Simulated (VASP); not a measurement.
Wanted: the native input for a VASP 6.6.1 run.

```
Task                   : single point
Functional             : PBE
Potentials or basis    : VASP PAW PBE potentials, release 64 (Mg, O)
Cutoff                 : 600 eV
k mesh                 : 5 × 5 × 7
Occupations            : gaussian, width 0.2 eV
Spin                   : no spin polarisation
Dipole correction      : no
Further INCAR settings : ALGO = Normal; EDIFF = 1e-06; NBANDS = 12
```

The structure of Mg2O lies in POSCAR:

```
Mg2O
1.0
    3.8015305383      0.0000000000      0.0000000000
    0.0000000000      3.8015305383      0.0000000000
    0.0000000000      0.0000000000      2.9301025925
Mg O
2 1
Direct
    0.0000000000      0.5000000000      0.5000000000
    0.5000000000      0.0000000000      0.5000000000
    0.0000000000      0.0000000000      0.0000000000
```

The cell was generated, and may not be a known phase.

These files were run (other wordings do the same):

INCAR

```
SYSTEM = Mg2O
ALGO = Normal
EDIFF = 1E-6
ENCUT = 600
GGA = PE
GGA_COMPAT = .FALSE.
ISIF = 2
ISMEAR = 0
LASPH = .TRUE.
LCHARG = .TRUE.
LELF = .TRUE.
LREAL = .FALSE.
LVHAR = .TRUE.
LWAVE = .FALSE.
NBANDS = 12
NELM = 120
PREC = Accurate
SIGMA = 0.2
```

KPOINTS

```
k-points
0
G
  5 5 7
  0 0 0
```

Potentials or basis: VASP PAW PBE potentials, release 64 (Mg, O).

The run is started by

```console
$ cat potpaw_PBE.64/Mg/POTCAR potpaw_PBE.64/O/POTCAR > POTCAR
$ mpirun -np 1 vasp_std > vasp.out
```

Results of the run:

```yaml
Pressure: -0.3 GPa
Band_gap_on_the_k_mesh: 0.10 eV (least direct gap 1.86 eV)
```

Run time: 28 s on 1 thread of Intel Xeon 8259CL, on a shared host, peak memory 0.13 GiB.
